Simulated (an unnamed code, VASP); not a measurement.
# InSb3 in VASP and in the unnamed code

```
In Sb
1.0
     0.00000    3.66207    3.66207
     3.66207    0.00000    3.66207
     3.66207    3.66207    0.00000
In Sb
1 3
Direct
  0.04608 0.04608 0.95392
  0.25000 0.25000 0.25000
  0.75000 0.75000 0.75000
  0.50000 0.50000 0.50000
```

Alike in both runs: task single point; functional PBEsol; dispersion D3(BJ); k mesh 12 × 12 × 12; occupations gaussian, width 0.15 eV; no spin polarisation.

|  | VASP | unnamed code |
| --- | --- | --- |
| version | VASP 6.6.1 | unnamed code |
| potentials or method | VASP PAW PBE potentials, release 64 (In_d, Sb) | scalar-relativistic, plane waves, PAW |
| plane-wave cutoff (eV) | 520 | 420 |
| valence electrons in the cell | 28 | 58 |

|  | VASP | unnamed code | unnamed code less VASP |
| --- | --- | --- | --- |
| gap on the k mesh at the Fermi level (eV) | none | none | - |
| pressure (GPa) | 1.6 | 1.5 | -0.03 |
| traceless stress, the component that is largest in VASP (GPa) | -0.52 | -0.52 | +0.006 |
| rms of the force components (eV/Å) | 0.387 | 0.385 | -0.0024 |

VASP's potentials were made for PBE, not for PBEsol. Atom by atom the forces differ by 0.003 eV/Å (rms over components). A gap of «none» marks a metal or a gap that the smearing closes. VASP's potentials hold 28 valence electrons a cell and the unnamed code's 58, so a difference there can come from the potentials and not from the codes.

Spin-orbit coupling is off throughout.

Run times:

- unnamed code: 15 s of wall time on 1 thread of an AMD EPYC 9R45 (Zen 5), started by `dft run input.yaml --threads 1 --pin off --max-ram 2560MiB --backend cpu --events-out ev --progress --plain --runs-dir out`.

Each time is that of a single run on a shared host, so it is rough. A run may also have computed things that aren't shown. The unnamed code was a development build. These times show the scale of the cost.
